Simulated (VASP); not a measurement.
# Ba (Fm-3m) in VASP: further runs

Ba is run at these levels: PBE; tasks: single point, relaxation of cell and atoms.

Everything below comes from runs of VASP 6.6.1. Logs are shortened: lines on timing, memory, paths and dates and some standing lists are left out, and cuts for length are marked.

**1. The cell of the first run**

Symmetry: Fm-3m, No. 225, cubic system. Conventional cell: a = 5.097 Å, b = 5.097 Å, c = 5.097 Å, α = 90.00°, β = 90.00°, γ = 90.00°. Ba (site symmetry m-3m) has 12 Ba at 3.60 Å within 4.7 Å.

This isn't the form of Ba at room conditions, which is bcc.

**2. Single point, PBE**

The input, INCAR:

```
SYSTEM = Ba
PREC = Accurate
ENCUT = 500
EDIFF = 1E-6
ISMEAR = 0
SIGMA = 0.1
LREAL = .FALSE.
LASPH = .TRUE.
NELM = 120
ALGO = Normal
ISIF = 2
LWAVE = .FALSE.
LCHARG = .FALSE.
GGA = PE
NBANDS = 11
GGA_COMPAT = .FALSE.
```

The input, KPOINTS:

```
regular mesh
0
G
  6 6 6
  0 0 0
```

The input, POSCAR:

```
Ba
1.0
    0.0000000000      2.5486036942      2.5486036942
    2.5486036942      0.0000000000      2.5486036942
    2.5486036942      2.5486036942      0.0000000000
Ba
1
Direct
    0.0000000000      0.0000000000      0.0000000000
```

Potentials or basis: VASP PAW PBE potentials, release 64 (Ba_sv).

Run with:

```bash
cat potpaw_PBE.64/Ba_sv/POTCAR > POTCAR
mpirun -np 1 vasp_std > vasp.out
```

OUTCAR:

```text
SYSTEM = Ba
   PREC = Accurate
   ENCUT = 500
   EDIFF = 1E-6
   ISMEAR = 0
   LREAL = .FALSE.
   LASPH = .TRUE.
   NELM = 120
   ISIF = 2
   GGA = PE

 ion  position               nearest neighbor table
   1  0.000  0.000  0.000-

  LATTYP: Found a face centered cubic cell.
 ALAT       =     5.0972073884

  Lattice vectors:

 A1 = (   0.0000000000,   2.5486036942,   2.5486036942)
 A2 = (   2.5486036942,   0.0000000000,   2.5486036942)
 A3 = (   2.5486036942,   2.5486036942,   0.0000000000)

Analysis of symmetry for initial positions (statically):
=====================================================================
 Subroutine PRICEL returns:
 Original cell was already a primitive cell.

 Routine SETGRP: Setting up the symmetry group for a
 face centered cubic supercell.

 Subroutine GETGRP returns: Found 48 space group operations
 (whereof 48 operations were pure point group operations)
 out of a pool of 48 trial point group operations.

The static configuration has the point symmetry O_h .

Analysis of symmetry for dynamics (positions and initial velocities):
=====================================================================
 Subroutine PRICEL returns:
 Original cell was already a primitive cell.

 Routine SETGRP: Setting up the symmetry group for a
 face centered cubic supercell.

 Subroutine GETGRP returns: Found 48 space group operations
 (whereof 48 operations were pure point group operations)
 out of a pool of 48 trial point group operations.

The dynamic configuration has the point symmetry O_h .

 Subroutine INISYM returns: Found 48 space group operations
 (whereof 48 operations are pure point group operations),
 and found     1 'primitive' translations

----------------------------------------------------------------------------------------

                                     Primitive cell

  volume of cell :      33.1083

  direct lattice vectors                    reciprocal lattice vectors
     0.000000000  2.548603694  2.548603694    -0.196185857  0.196185857  0.196185857
     2.548603694  0.000000000  2.548603694     0.196185857 -0.196185857  0.196185857
     2.548603694  2.548603694  0.000000000     0.196185857  0.196185857 -0.196185857

  length of vectors
     3.604269909  3.604269909  3.604269909     0.339803872  0.339803872  0.339803872

  position of ions in fractional coordinates (direct lattice)
     0.000000000  0.000000000  0.000000000

  ion indices of the primitive-cell ions
   primitive index   ion index
[... 71 lines left out ...]
   ISYM   =      2    0-nonsym 1-usesym 2-fastsym
   POTIM  = 0.5000    time-step for ionic-motion
   TEBEG  =    0.0;   TEEND  =   0.0 temperature during run
   PSTRESS=    0.0 pullay stress
   NELECT =      10.0000    total number of electrons
   NUPDOWN=      -1.0000    fix difference up-down
   EMIN   =  10.00;   EMAX   =-10.00  energy-range for DOS
   EFERMI =   0.00;   METHOD = LEGACY
   ISMEAR =     0;   SIGMA  =   0.10  broadening in eV -4-tet -1-fermi 0-gaus
   EFERMI_NEDOS =   21; number of points for ismear=-14 and -15
   IALGO  =     38    algorithm
   IMIX   =      4    mixing-type and parameters
     AMIX     =   0.40;   BMIX     =  1.00
     AMIX_MAG =   1.60;   BMIX_MAG =  1.00
  volume/ion in A,a.u.               =      33.11       223.43
  Fermi-wavevector in a.u.,A,eV,Ry     =   1.098405  2.075685 16.415343  1.206494
  Thomas-Fermi vector in A             =   2.234782
   LORBIT       =      0    0 simple, 1 ext, 2 COOP (PROOUT), +10 PAW based schemes
   GGA     = PE    functional components
   LHFCALC =     F    Hartree Fock is set to
   AEXX    =    0.0000 exact exchange contribution
   IVDW    =     0    specifies the selected vdW correction
   LEPSILON=     F    determine dielectric tensor
   LRPA    =     F    only Hartree local field effects (RPA)
 non-spin polarized calculation
 Gauss-broadening in eV      SIGMA  =   0.10
  energy-cutoff  :      500.00
  volume of cell :       33.11
 maximum number of plane-waves:       869
 NGX is ok and might be reduce to    28

 number of electron      10.0000000 magnetization

 number of electron       9.9999999 magnetization

 Free energy of the ion-electron system (eV)
  ---------------------------------------------------
  ext. energy  EPLUGINS =         0.00000000
  ---------------------------------------------------
  free energy    TOTEN  =        -1.00648420 eV

  energy without entropy =       -0.99207906  energy(sigma->0) =       -0.99928163

 E-fermi :   4.4964     XC(G=0):  -9.8041

 val. band max:        4.4862640973   @ k =  -0.3333   0.3333   0.1667
 cond. band min:       4.5592581324   @ k =   0.5000   0.3333   0.1667
 fundamental gap:      0.0729940350
 Fermi energy:         4.4963779670

 k-point     1 :       0.0000    0.0000    0.0000
  band No.  band energies     occupation
      1     -23.9741      2.00000
      2      -7.6998      2.00000
      3      -7.6998      2.00000
      4      -7.6998      2.00000
      5       2.2946      2.00000
      6       6.8614      0.00000
      7       6.8614      0.00000
      8       6.8614      0.00000
      9      10.0560      0.00000
     10      10.0560      0.00000
     11      11.9904      0.00000
[... 197 lines left out ...]
 k-point    16 :      -0.3333    0.5000    0.1667
  band No.  band energies     occupation
      1     -23.2988      2.00000
      2      -9.9177      2.00000
      3      -9.1469      2.00000
      4      -8.7775      2.00000
      5       3.6146      2.00000
      6       4.6437      0.03720
      7       8.0174      0.00000
      8       9.2856      0.00000
      9      13.5915      0.00000
     10      15.0849      0.00000
     11      15.2583      0.00000

------------------------ aborting loop because EDIFF is reached ----------------------------------------

  FORCE on cell =-STRESS in cart. coord.  units (eV):
  Direction    XX          YY          ZZ          XY          YZ          ZX
  --------------------------------------------------------------------------------------
  -------------------------------------------------------------------------------------
  Total        3.0093572      3.0093572      3.0093572      0.0000000      0.0000000     -0.0000000
  in kB      145.6288441    145.6288441    145.6288441      0.0000000      0.0000000     -0.0000000
  external PRESSURE =     145.6288441 kB  Pullay stress =       0.0000000 kB

 VOLUME and BASIS-vectors are now :
 -----------------------------------------------------------------------------
  energy-cutoff  :      500.00
  volume of cell :       33.11
      direct lattice vectors                 reciprocal lattice vectors
     0.000000000  2.548603694  2.548603694    -0.196185857  0.196185857  0.196185857
     2.548603694  0.000000000  2.548603694     0.196185857 -0.196185857  0.196185857
     2.548603694  2.548603694  0.000000000     0.196185857  0.196185857 -0.196185857

 POSITION                                       TOTAL-FORCE (eV/Angst)
 -----------------------------------------------------------------------------------
      0.00000      0.00000      0.00000         0.000000      0.000000      0.000000
 -----------------------------------------------------------------------------------
    total drift:                                0.000000     -0.000000     -0.000000

  FREE ENERGIE OF THE ION-ELECTRON SYSTEM (eV)
  ---------------------------------------------------
  free  energy   TOTEN  =        -1.0064841984 eV

  energy  without entropy=       -0.9920790632  energy(sigma->0) =       -0.99928163
```

OSZICAR:

```text
N       E                     dE             d eps       ncg     rms          rms(c)
DAV:   1     0.477594554963E+02    0.47759E+02   -0.48145E+03   352   0.787E+02
DAV:   2     0.409696523017E+00   -0.47350E+02   -0.46021E+02   434   0.146E+02
DAV:   3    -0.107775401436E+01   -0.14875E+01   -0.14747E+01   445   0.249E+01
DAV:   4    -0.110259023095E+01   -0.24836E-01   -0.24809E-01   397   0.308E+00
DAV:   5    -0.110335548253E+01   -0.76525E-03   -0.76522E-03   475   0.381E-01    0.553E+00
DAV:   6    -0.103266477884E+01    0.70691E-01   -0.68836E-02   393   0.175E+00    0.299E+00
DAV:   7    -0.100658989511E+01    0.26075E-01   -0.72807E-02   481   0.177E+00    0.261E-01
DAV:   8    -0.100649837299E+01    0.91522E-04   -0.17109E-03   402   0.306E-01    0.384E-02
DAV:   9    -0.100648943134E+01    0.89417E-05   -0.29724E-05   418   0.412E-02    0.131E-02
DAV:  10    -0.100648415912E+01    0.52722E-05   -0.29598E-06   399   0.181E-02    0.880E-04
DAV:  11    -0.100648419840E+01   -0.39284E-07   -0.33543E-08   221   0.154E-03
   1 F= -.10064842E+01 E0= -.99928163E+00  d E =-.144051E-01
```

stdout:

```text
POSCAR found type information on POSCAR Ba
 POSCAR found :  1 types and       1 ions
 scaLAPACK will be used
 LDA part: xc-table for (Slater+PW92), standard interpolation
 POSCAR, INCAR and KPOINTS ok, starting setup
 FFT: planning ... GRIDC
 FFT: planning ... GRID_SOFT
 FFT: planning ... GRID
 WAVECAR not read
 entering main loop
```

Wall time 4.7 s (1 thread of AMD EPYC 7R13 (Zen 3), shared host); peak memory 0.12 GiB.

What came out:

- Free energy: -1.0065 eV
- Pressure: 14.6 GPa
- Band gap on the k mesh: zero (bands 5 and 6 overlap by 1.31 eV)

Caveat: the cell stands under pressure; spin-orbit coupling is left out, which moves the levels of the heavy elements.

**3. Single point, PBE**

This run uses another cell than the first one, of 61.71 Å³/atom.

The input, INCAR:

```
PREC = Accurate
ENCUT = 500
EDIFF = 1E-6
ISMEAR = 0
SIGMA = 0.1
LREAL = F
LASPH = T
NELM = 120
ALGO = Normal
ISIF = 2
LWAVE = F
LCHARG = F
GGA = PE
NBANDS = 11
GGA_COMPAT = F
```

The input, KPOINTS:

```
Automatic mesh
0
Gamma
  6 6 6
```

The input, POSCAR:

```
Ba
1.0
    0.0000000000      3.1364197780      3.1364197780
    3.1364197780      0.0000000000      3.1364197780
    3.1364197780      3.1364197780      0.0000000000
Ba
1
Direct
    0.0000000000      0.0000000000      0.0000000000
```

Potentials or basis: VASP PAW PBE potentials, release 64 (Ba_sv).

Run with:

```bash
cat potpaw_PBE.64/Ba_sv/POTCAR > POTCAR
mpirun -np 1 vasp_std > vasp.out
```

Run time: 6 s. Hardware: 1 thread of AMD EPYC 7R13 (Zen 3), shared host; peak memory 0.14 GiB.

The run converged. Its results:

```yaml
Free_energy: -1.8770 eV
Pressure: 0.2 GPa
Band_gap_on_the_k_mesh: zero (bands 5 and 6 overlap by 0.34 eV)
```

Levels at points of the mesh, in eV from the Fermi level:
| k point | band 2 | band 3 | band 4 | band 5 | band 6 | band 7 | band 8 | band 9 |
| --- | --- | --- | --- | --- | --- | --- | --- | --- |
| (0.00, 0.00, 0.00) | -13.88 | -13.88 | -13.88 | -2.89 | 1.71 | 1.71 | 1.71 | 3.31 |
| (0.50, 0.00, 0.00) | -14.38 | -13.95 | -13.95 | -1.05 | 1.03 | 1.56 | 1.56 | 4.54 |
| (0.50, 0.50, 0.00) | -14.35 | -14.06 | -14.06 | -0.93 | -0.28 | 2.06 | 4.56 | 4.92 |

Caveat: spin-orbit coupling is left out, which moves the levels of the heavy elements.

**4. Relaxation of cell and atoms, PBE**

The input, INCAR:

```
SYSTEM = Ba
PREC = Accurate
ENCUT = 500
EDIFF = 1E-7
ISMEAR = 0
SIGMA = 0.1
LREAL = .FALSE.
LASPH = .TRUE.
NELM = 120
ALGO = Normal
ISIF = 3
LWAVE = .FALSE.
LCHARG = .FALSE.
GGA = PE
IBRION = 2
NSW = 80
EDIFFG = -0.05
GGA_COMPAT = .FALSE.
NELMIN = 4
```

The input, KPOINTS:

```
regular mesh
0
G
  6 6 6
  0 0 0
```

The input, POSCAR:

```
Ba
1.0
    0.0000000000      2.5486036942      2.5486036942
    2.5486036942      0.0000000000      2.5486036942
    2.5486036942      2.5486036942      0.0000000000
Ba
1
Direct
    0.0000000000      0.0000000000      0.0000000000
```

Potentials or basis: VASP PAW PBE potentials, release 64 (Ba_sv).

Run with:

```bash
cat potpaw_PBE.64/Ba_sv/POTCAR > POTCAR
mpirun -np 1 vasp_std > vasp.out
```

OUTCAR:

```text
SYSTEM = Ba
   PREC = Accurate
   ENCUT = 500
   EDIFF = 1E-7
   ISMEAR = 0
   LREAL = .FALSE.
   LASPH = .TRUE.
   NELM = 120
   ISIF = 3
   GGA = PE
   IBRION = 2
   NSW = 80
   EDIFFG = -0.05
   NELMIN = 4

 ion  position               nearest neighbor table
   1  0.000  0.000  0.000-

  LATTYP: Found a face centered cubic cell.
 ALAT       =     5.0972073884

  Lattice vectors:

 A1 = (   0.0000000000,   2.5486036942,   2.5486036942)
 A2 = (   2.5486036942,   0.0000000000,   2.5486036942)
 A3 = (   2.5486036942,   2.5486036942,   0.0000000000)

Analysis of symmetry for initial positions (statically):
=====================================================================
 Subroutine PRICEL returns:
 Original cell was already a primitive cell.

 Routine SETGRP: Setting up the symmetry group for a
 face centered cubic supercell.

 Subroutine GETGRP returns: Found 48 space group operations
 (whereof 48 operations were pure point group operations)
 out of a pool of 48 trial point group operations.

The static configuration has the point symmetry O_h .

Analysis of symmetry for dynamics (positions and initial velocities):
=====================================================================
 Subroutine PRICEL returns:
 Original cell was already a primitive cell.

 Routine SETGRP: Setting up the symmetry group for a
[... 136 lines left out ...]

 number of electron      10.0000000 magnetization

 number of electron       9.9999999 magnetization

 Free energy of the ion-electron system (eV)
  ---------------------------------------------------
  ext. energy  EPLUGINS =         0.00000000
  ---------------------------------------------------
  free energy    TOTEN  =        -1.00648385 eV

  energy without entropy =       -0.99207791  energy(sigma->0) =       -0.99928088

 E-fermi :   4.4964     XC(G=0):  -9.8041

 val. band max:        4.4862524902   @ k =  -0.3333   0.3333   0.1667
 cond. band min:       4.5592507489   @ k =   0.5000   0.3333   0.1667
 fundamental gap:      0.0729982587
 Fermi energy:         4.4963715781

 k-point     1 :       0.0000    0.0000    0.0000
  band No.  band energies     occupation
      1     -23.9742      2.00000
      2      -7.6998      2.00000
      3      -7.6998      2.00000
      4      -7.6998      2.00000
      5       2.2946      2.00000
      6       6.8613      0.00000
      7       6.8613      0.00000
      8       6.8613      0.00000
      9      10.0560      0.00000
[... 317 lines left out ...]
--------------------------------------- Ionic step        5  -------------------------------------------

 number of electron      10.0000003 magnetization

 Free energy of the ion-electron system (eV)
  ---------------------------------------------------
  ext. energy  EPLUGINS =         0.00000000
  ---------------------------------------------------
  free energy    TOTEN  =        -1.87666911 eV

  energy without entropy =       -1.85679840  energy(sigma->0) =       -1.86673375

 E-fermi :   1.7415     XC(G=0):  -7.3750

 val. band max:        1.6807018005   @ k =  -0.3333   0.3333   0.0000
 cond. band min:       1.7463066626   @ k =   0.5000   0.3333   0.0000
 fundamental gap:      0.0656048621
 Fermi energy:         1.7414526973

 k-point     1 :       0.0000    0.0000    0.0000
  band No.  band energies     occupation
      1     -27.2506      2.00000
      2     -12.2115      2.00000
      3     -12.2115      2.00000
      4     -12.2115      2.00000
      5      -1.1317      2.00000
      6       3.4189      0.00000
      7       3.4189      0.00000
      8       3.4189      0.00000
      9       4.9680      0.00000
[... 206 lines left out ...]
  FREE ENERGIE OF THE ION-ELECTRON SYSTEM (eV)
  ---------------------------------------------------
  free  energy   TOTEN  =        -1.8766691068 eV

  energy  without entropy=       -1.8567984002  energy(sigma->0) =       -1.86673375

 reached required accuracy - stopping structural energy minimisation
```

OSZICAR:

```text
N       E                     dE             d eps       ncg     rms          rms(c)
DAV:   1     0.443487369271E+02    0.44349E+02   -0.48709E+03   288   0.953E+02
DAV:   2    -0.866899892950E-01   -0.44435E+02   -0.43638E+02   358   0.163E+02
DAV:   3    -0.107041400215E+01   -0.98372E+00   -0.97402E+00   354   0.238E+01
[... 64 lines left out ...]
DAV:  11    -0.187666849048E+01   -0.32884E-06   -0.22865E-07   294   0.273E-03    0.130E-03
DAV:  12    -0.187666823327E+01    0.25722E-06   -0.51047E-09   146   0.471E-04    0.131E-03
DAV:  13    -0.187666900786E+01   -0.77459E-06   -0.33290E-08   144   0.204E-03    0.296E-04
DAV:  14    -0.187666913960E+01   -0.13174E-06   -0.80758E-09   144   0.571E-04    0.750E-05
DAV:  15    -0.187666910675E+01    0.32842E-07   -0.19587E-09   144   0.236E-04
   5 F= -.18766691E+01 E0= -.18667338E+01  d E =-.870185E+00
```

Wall time 25 s (1 thread of AMD EPYC 7R13 (Zen 3), shared host); peak memory 0.13 GiB.

Results:

* Free energy: -1.8767 eV
* Relaxed volume: 63.60 Å³/atom
* Relaxed cell: a = 4.481 Å, b = 4.481 Å, c = 4.481 Å, α = 60.00°, β = 60.00°, γ = 60.00°
* Space group after relaxing (to 0.1 Å): Fm-3m (No. 225)
* Energy gained by relaxing: 870.2 meV/atom
* Ionic steps: 5
* Pressure after relaxing: 0.0 GPa
* Band gap on the k mesh: zero (bands 5 and 6 overlap by 0.31 eV)

Step by step:
```tsv
step	energy change (eV)	largest force (eV/Å)	pressure (GPa)	volume (Å³)
1	0.0000	0.0000	14.56	33.11
2	-0.7657	0.0000	2.97	49.72
3	-0.8598	0.0000	0.71	58.55
4	-0.8695	0.0000	0.17	62.25
5	-0.8702	0.0000	0.01	63.60
```

Final structure:
```
Ba
1.0
     0.00000    3.16820    3.16820
     3.16820    0.00000    3.16820
     3.16820    3.16820    0.00000
Ba
1
Direct
  0.00000 0.00000 0.00000
```

Caveat: the volume moved by over 15 % at a fixed basis, so the end points are rough; spin-orbit coupling is left out, which moves the levels of the heavy elements.

**5. Overview**

```csv
task,cell,gap on the mesh (eV),pressure (GPa)
single point,"a = 3.604 Å, angles 60.0°, 1 atom",none,14.6
single point,"a = 4.436 Å, angles 60.0°, 1 atom",none,0.2
relaxation of cell and atoms,"relaxed from a = 3.604 Å, angles 60.0°, 1 atom",none,0.0
```

Alike in all rows: level PBE; potentials or basis VASP PAW PBE potentials, release 64 (Ba_sv); no spin polarisation; k mesh 6 × 6 × 6; cutoff (eV) 500; smearing gaussian 0.1 eV.

Caveats: spin-orbit coupling is left out, which moves the levels of the heavy elements; the cell stands under pressure (at least some runs); the volume moved by over 15 % at a fixed basis, so the end points are rough (at least some runs).

Absolute energies hang on the potentials; compare differences alone.

The gap in the log of VASP goes by the Fermi energy; the results here count the filled bands.